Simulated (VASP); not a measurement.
Here is a VASP 6.6.1 calculation.

The input INCAR:

```
SYSTEM = Cu
PREC     = Accurate       ! precision mode
ENCUT    = 520            ! plane-wave cutoff, eV
EDIFF    = 1E-6           ! SCF threshold, eV
ISMEAR   = 0              ! smearing method
SIGMA    = 0.1            ! smearing width, eV
LREAL    = .FALSE.        ! projectors in reciprocal space
LASPH    = .TRUE.         ! aspherical terms in the spheres
NELM     = 80             ! most SCF steps
ALGO     = Normal         ! electronic algorithm
ISIF     = 2              ! what is computed and relaxed
LWAVE    = .FALSE.        ! write WAVECAR
LCHARG   = .FALSE.        ! write CHGCAR
LDIPOL   = .TRUE.       
IDIPOL   = 3            
DIPOL    = 0.5 0.5 0.500
GGA      = PE             ! functional
NBANDS   = 60             ! bands
```

Contents of KPOINTS:

```
Automatic mesh
0
G
  16 16 1
  0 0 0
```

POSCAR

```
Cu
1.0
    2.6445793616      0.0000000000      0.0000000000
    0.0000000000      2.6445793616      0.0000000000
    0.0000000000      0.0000000000     29.9600000000
Cu
9
Direct
    0.0000000000      0.0000000000      0.2702511252
    0.5000000000      0.5000000000      0.3260633158
    0.0000000000      0.0000000000      0.3843541773
    0.5000000000      0.5000000000      0.4422341977
    0.0000000000      0.0000000000      0.5000000091
    0.5000000000      0.5000000000      0.5577658179
    0.0000000000      0.0000000000      0.6156458290
    0.5000000000      0.5000000000      0.6739366774
    0.0000000000      0.0000000000      0.7297488505
```

Potentials or basis: VASP PAW PBE potentials, release 64 (Cu).

Command:

```sh
$ cat potpaw_PBE.64/Cu/POTCAR > POTCAR
$ mpirun -np 1 vasp_std > vasp.out
```

Predict the largest force.

0.028 eV/Å.

Predict the band gap on the k mesh.

zero (an odd number of electrons rules out a gap without spin polarisation).

Forces on the atoms (eV/Å):
```
Cu   0.000  0.000 -0.028
Cu   0.000  0.000  0.004
Cu   0.000  0.000 -0.001
Cu   0.000  0.000  0.001
Cu   0.000  0.000  0.000
Cu   0.000  0.000 -0.001
Cu   0.000  0.000  0.001
Cu   0.000  0.000 -0.004
Cu   0.000  0.000  0.028
```

Time and hardware: the PBE single point behind this (9 atoms in its input) took 27 min of wall time on one MPI rank of Intel Xeon 8259CL. The host was shared with other jobs.
